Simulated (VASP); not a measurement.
Sn, 2 atoms in the cell. It takes space group I4_1/amd (No. 141, tetragonal). The conventional cell has a = 5.847 Å, b = 5.847 Å, c = 3.151 Å, α = 90.00°, β = 90.00°, γ = 90.00°. Sn (site symmetry -4m2) has 10 Sn at 3.03 to 3.76 Å within 4.0 Å. 

| Quantity | Value |
| --- | --- |
| Program | VASP 6.6.1 |
| Task | vibrations by perturbation theory |
| Functional | PBEsol |
| Potentials or basis | VASP PAW PBE potentials, release 64 (Sn_d) |
| Cutoff | 520 eV |
| k mesh | 16 × 16 × 16 |
| Occupations | fermi-dirac, width 0.15 eV |
| Spin | no spin polarisation |
| Dipole correction | no |
| Further INCAR settings | ALGO = Normal; EDIFF = 1e-08; IBRION = 8; NSW = 1 |

Potentials or basis: VASP PAW PBE potentials, release 64 (Sn_d).

Run with:

```sh
$ cat potpaw_PBE.64/Sn_d/POTCAR > POTCAR
$ mpirun -np 1 vasp_std > vasp.out
```

Hardware: 1 thread of Oxide Virtual Turin-like Processor, on a shared host.

Problem. Estimate the wall time of this run.

Solution. Run time: 83 min on 1 thread of Oxide Virtual Turin-like Processor (shared host), peak memory 1.8 GiB. Counts: scf iterations 42, k points 349.
